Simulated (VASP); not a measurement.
Set up this calculation in VASP 6.6.1, as the native input.

* Task: single point
* Functional: LDA
* Potentials or basis: VASP PAW LDA potentials, release 64 (Al, N)
* Cutoff: 600 eV
* k mesh: 8 × 8 × 6
* Occupations: gaussian, width 0.05 eV
* Spin: no spin polarisation
* Dipole correction: no
* Further INCAR settings: ALGO = Normal; EDIFF = 1e-06; NBANDS = 16

The structure of AlN lies in POSCAR:

```
AlN
1.0
    3.1097521679      0.0000000000      0.0000000000
   -1.5548760839      2.6931243768      0.0000000000
    0.0000000000      0.0000000000      4.9820002678
Al N
2 2
Direct
    0.3333333333      0.6666666667      0.0016668456
    0.6666666667      0.3333333333      0.5016668456
    0.3333333333      0.6666666667      0.3833331544
    0.6666666667      0.3333333333      0.8833331544
```

One way to write it, as run:

INCAR

```
  PREC = Accurate
  ENCUT = 600
  EDIFF = 1E-6
  ISMEAR = 0
  SIGMA = 0.05
  LREAL = F
  LASPH = T
  NELM = 120
  ALGO = Normal
  ISIF = 2
  LWAVE = F
  LCHARG = F
  NBANDS = 16
  GGA_COMPAT = F
```

KPOINTS

```
Automatic mesh
0
Gamma
  8 8 6
```

Potentials or basis: VASP PAW LDA potentials, release 64 (Al, N).

Launch:

```sh
$ cat potpaw_LDA.64/Al/POTCAR potpaw_LDA.64/N/POTCAR > POTCAR
$ mpirun -np 1 vasp_std > vasp.out
```

It gave:

```
Pressure               : -3.9 GPa
Band gap on the k mesh : 4.24 eV
```

Caveat: the cell stands under tension.

It took 45 s on 1 thread of Intel Xeon 8259CL, with other jobs on the host, peak memory 0.16 GiB.
